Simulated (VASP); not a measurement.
K: relaxation of cell and atoms with PBE+D3(BJ)

The system is K.

```
K
1.0
    -2.64093    2.64093    2.64093
     2.64093   -2.64093    2.64093
     2.64093    2.64093   -2.64093
K
1
Direct
  0.00000 0.00000 0.00000
```

* Program: VASP 6.6.1
* Task: relaxation of cell and atoms
* Functional: PBE
* Dispersion: D3(BJ)
* Potentials or basis: VASP PAW PBE potentials, release 64 (K_sv)
* Cutoff: 500 eV
* k mesh: 12 × 12 × 12
* Occupations: gaussian, width 0.1 eV
* Spin: no spin polarisation
* Dipole correction: no
* Further INCAR settings: ALGO = Normal; EDIFF = 1e-07; IBRION = 2; EDIFFG = -0.005; NSW = 70; ISIF = 3

The relaxed volume is 68.69 Å³/atom. The relaxed cell is a = 4.469 Å, b = 4.469 Å, c = 4.469 Å, α = 109.47°, β = 109.47°, γ = 109.47° and the space group after relaxing (to 0.1 Å) is Im-3m (No. 229). The energy gained by relaxing is 4.3 meV/atom. The ionic steps are 3 and the pressure after relaxing is 0.0 GPa. The band gap on the k mesh is zero (an odd number of electrons rules out a gap without spin polarisation) and the dispersion energy per atom is -0.122 eV.

The path:
```csv
step,energy change (eV),largest force (eV/Å),pressure (GPa),volume (Å³)
1,0.0000,0.0000,-0.26,73.68
2,-0.0018,0.0000,-0.20,72.41
3,-0.0043,0.0000,0.00,68.69
```

Final structure:
```
CELL_PARAMETERS angstrom
-2.57992 2.57992 2.57992
2.57992 -2.57992 2.57992
2.57992 2.57992 -2.57992
ATOMIC_POSITIONS crystal
K 0.00000 0.00000 0.00000
```

Levels at points of the mesh, in eV from the Fermi level:
| k point | band 1 | band 2 | band 3 | band 4 | band 5 | band 6 | band 7 | band 8 |
| --- | --- | --- | --- | --- | --- | --- | --- | --- |
| (0.00, 0.00, 0.00) | -32.08 | -15.53 | -15.53 | -15.53 | -2.24 | 4.37 | 4.37 | 4.37 |
| (0.50, 0.00, 0.00) | -32.08 | -15.61 | -15.55 | -15.53 | 0.45 | 0.74 | 3.20 | 5.02 |
| (0.50, 0.50, 0.50) | -32.07 | -15.59 | -15.59 | -15.59 | 1.65 | 1.65 | 3.68 | 3.68 |

It took 110 s on 1 thread of Intel Xeon 8481C (shared host), peak memory 0.23 GiB.
